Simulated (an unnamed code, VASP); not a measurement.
**Al3Cu: VASP beside the unnamed code**

The input INCAR:

```
PREC = Accurate ; ENCUT = 520
EDIFF = 1E-7 ; ISMEAR = 0
SIGMA = 0.1 ; LREAL = F
LASPH = T ; NELM = 100
ALGO = Normal ; ISIF = 2
LWAVE = F ; LCHARG = F
GGA = PS ; NBANDS = 18
```

The input KPOINTS:

```
Automatic mesh
0
Gamma
  12 12 12
```

POSCAR

```
Al3Cu
1.0
    3.9308944407      0.0000000000      0.0000000000
    0.0000000000      3.9308944407      0.0000000000
    0.0000000000      0.0000000000      3.9308944407
Al Cu
3 1
Direct
    0.0000000000      0.5000000000      0.5000000000
    0.5000000000      0.0000000000      0.5000000000
    0.5000000000      0.5000000000      0.0000000000
    0.0000000000      0.0000000000      0.0000000000
```

Input for the unnamed code:

```yaml
crystal:
  lattice:
    - [3.9308944407, 0.0, 0.0]
    - [0.0, 3.9308944407, 0.0]
    - [0.0, 0.0, 3.9308944407]
  atoms:
    - { symbol: Al, position: [0.0, 0.5, 0.5] }
    - { symbol: Al, position: [0.5, 0.0, 0.5] }
    - { symbol: Al, position: [0.5, 0.5, 0.0] }
    - { symbol: Cu, position: [0.0, 0.0, 0.0] }
basis:
  ecutwfc: 420
kpoints:
  mp_grid: { grid: [12, 12, 12] }
hamiltonian:
  xc: pbesol
scf:
  occupations: { method: gaussian, width: 0.1 }
output:
  forces: true
  stress: true
  eigenvalues: true
  write_density: true
  write_potential: true
  elf: true
  volumetric_format: npy
```

Alike in both runs: task single point; functional PBEsol; k mesh 12 × 12 × 12; occupations gaussian, width 0.1 eV; no spin polarisation.

```csv
,VASP,unnamed code
version,VASP 6.6.1,unnamed code
potentials or method,"VASP PAW PBE potentials, release 64 (Al, Cu)","scalar-relativistic, plane waves, PAW"
plane-wave cutoff (eV),520,420
valence electrons in the cell,20,28
```

```csv
,VASP,unnamed code,unnamed code less VASP
gap on the k mesh at the Fermi level (eV),none,none,-
pressure (GPa),-2.6,-2.8,-0.20
```

VASP's potentials were made for PBE, not for PBEsol. A gap of «none» marks a metal or a gap that the smearing closes. VASP's potentials hold 20 valence electrons a cell and the unnamed code's 28, so a difference there can come from the potentials and not from the codes.

Time and hardware:

- unnamed code: 4 s of wall time on 1 thread of an Intel Xeon 6975P-C (Granite Rapids), started by `dft run input.yaml --threads 1 --pin off --max-ram 2560MiB --backend cpu --events-out ev --progress --plain --runs-dir out`.

Each run was timed once on a host shared with other jobs, which can slow it. A time includes anything else that the run computed. The unnamed code was a development build.
